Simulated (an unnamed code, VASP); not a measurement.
**One calculation of LuScN2, two programs**

INCAR

```
PREC     = Accurate       # precision mode
ENCUT    = 1330           # plane-wave cutoff, eV
EDIFF    = 1E-6           # SCF threshold, eV
ISMEAR   = -1             # smearing method
SIGMA    = 0.02           # smearing width, eV
LREAL    = F              # projectors in reciprocal space
LASPH    = T              # aspherical terms in the spheres
NELM     = 120            # most SCF steps
ALGO     = Normal         # electronic algorithm
ISIF     = 2              # what is computed and relaxed
LWAVE    = F              # write WAVECAR
LCHARG   = T              # write CHGCAR
GGA      = PE             # functional
LELF     = T              # ELF
LVHAR    = T            
NBANDS   = 31             # bands
GGA_COMPAT= F
```

Contents of KPOINTS:

```
Automatic mesh
0
Gamma
  8 8 6
```

Contents of POSCAR:

```
LuScN2
1.0
    3.2725982828      0.0000000000      0.0000000000
    0.0000000000      3.2725982828      0.0000000000
    0.0000000000      0.0000000000      4.6188239134
Sc N Lu
1 2 1
Direct
    0.0000000000      0.0000000000      0.0000000000
    0.0000000000      0.0000000000      0.5000000000
    0.5000000000      0.5000000000      0.0000000000
    0.5000000000      0.5000000000      0.5000000000
```

Input for the unnamed code:

```yaml
crystal:
  lattice:
    - [3.2725982828, 0.0, 0.0]
    - [0.0, 3.2725982828, 0.0]
    - [0.0, 0.0, 4.6188239134]
  atoms:
    - { symbol: Sc, position: [0.0, 0.0, 0.0] }
    - { symbol: "N", position: [0.0, 0.0, 0.5] }
    - { symbol: Lu, position: [0.5, 0.5, 0.5] }
    - { symbol: "N", position: [0.5, 0.5, 0.0] }
kpoints:
  mp_grid: { grid: [8, 8, 6] }
  band_path:
    path:
      - [0.0, 0.0, 0.0]
      - [0.0, 0.5, 0.0]
      - [0.5, 0.5, 0.0]
      - [0.0, 0.0, 0.5]
      - [0.0, 0.5, 0.5]
      - [0.5, 0.5, 0.5]
    npoints: 1
hamiltonian:
  xc: pbe
scf:
  occupations: { method: fermi_dirac, width: 0.02 }
  n_extra_bands: 5
output:
  forces: true
  stress: true
  eigenvalues: true
```

Alike in both runs: task single point; functional PBE; k mesh 8 × 8 × 6; occupations fermi-dirac, width 0.02 eV; no spin polarisation.

|  | VASP | unnamed code |
| --- | --- | --- |
| version | VASP 6.6.1 | unnamed code |
| potentials or method | VASP PAW PBE potentials, release 64 (Sc_sv, N_h, Lu) | plane waves, PAW |
| plane-wave cutoff (eV) | 1330 | 420 |
| valence electrons in the cell | 46 | 46 |

```csv
,VASP,unnamed code,unnamed code less VASP
pressure (GPa),3.4,2.3,-1.11
```

Spin-orbit coupling is off throughout.

Cost of the runs:

|  | unnamed code | VASP |
| --- | --- | --- |
| wall time | 3.3 s | not given |
| run on | 2 threads | 1 core |
| processor | Arm Neoverse V1 | Intel Xeon Platinum 8259CL (Skylake/Cascade Lake) |
| launch command | `dft run input.yaml --threads 2 --pin off --max-ram 2764MiB --backend cpu --events-out ev --progress --plain --runs-dir out` | `mpirun -np 1 vasp_std > vasp.out` |

Each time is that of a single run on a host shared with other jobs, which can slow it. A time includes anything else that the run computed. The unnamed code was a development build. These times show the scale of the cost.
